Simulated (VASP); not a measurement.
Wanted: the native input for a VASP 6.6.1 run.

```
Task                   : single point
Functional             : PBE
Potentials or basis    : VASP PAW PBE potentials, release 64 (Mn_pv, Al)
Cutoff                 : 520 eV
k mesh                 : 6 × 4 × 4
Occupations            : gaussian, width 0.2 eV
Spin                   : no spin polarisation
Dipole correction      : no
Further INCAR settings : ALGO = Fast; EDIFF = 1e-06; NBANDS = 40
```

The structure of MnAl5 lies in POSCAR:

```
MnAl5
1.0
   -4.4966432837     -0.0070889197     -0.0005152364
   -0.0008806938      0.2776417975     -4.9368114037
   -0.0005195130     -8.3997271278      0.4100380780
Mn Al
2 10
Direct
    0.4063719835      0.4996580178      0.4999392985
    0.0936396007      0.5003334450      0.0000651146
    0.5849721203      0.2602338253      0.9081871433
   -0.0842039354      0.2597241968      0.4088326406
    0.4450686509     -0.0006723117      0.4992389116
    0.0549220560      0.0006459511      0.0007299506
    0.4107919863      0.7293094478      0.7805689434
    0.0870961010      0.7283679682      0.2808157188
   -0.0849536142      0.7397854007      0.5918253669
    0.5841878466      0.7402840253      0.0911833987
    0.0892605724      0.2707007863      0.7194306525
    0.4128466319      0.2716292474      0.2191828603
```

One way to write it, as run:

INCAR

```
SYSTEM = MnAl5
PREC = Accurate
ENCUT = 520
EDIFF = 1E-6
ISMEAR = 0
SIGMA = 0.2
LREAL = .False.
LASPH = .True.
NELM = 60
ALGO = Fast
ISIF = 2
LWAVE = .False.
LCHARG = .True.
GGA = PE
LELF = .True.
LVHAR = .True.
NBANDS = 40
```

KPOINTS

```
regular mesh
0
Gamma
  6 4 4
  0 0 0
```

Potentials or basis: VASP PAW PBE potentials, release 64 (Mn_pv, Al).

Command:

```console
$ cat potpaw_PBE.64/Mn_pv/POTCAR potpaw_PBE.64/Al/POTCAR > POTCAR
$ mpirun -np 1 vasp_std > vasp.out
```

Results of the run:

| Quantity | Value |
| --- | --- |
| Pressure | 0.0 GPa |
| Largest force | 0.007 eV/Å |
| Band gap on the k mesh | zero (band 28 reaches 8.05 eV, above the bottom of band 29 at 7.79 eV) |

Run time: 4.4 min on 1 thread of Intel(R) Xeon(R) 6975P-C (Granite Rapids), with other jobs on the host, peak memory 0.47 GiB.
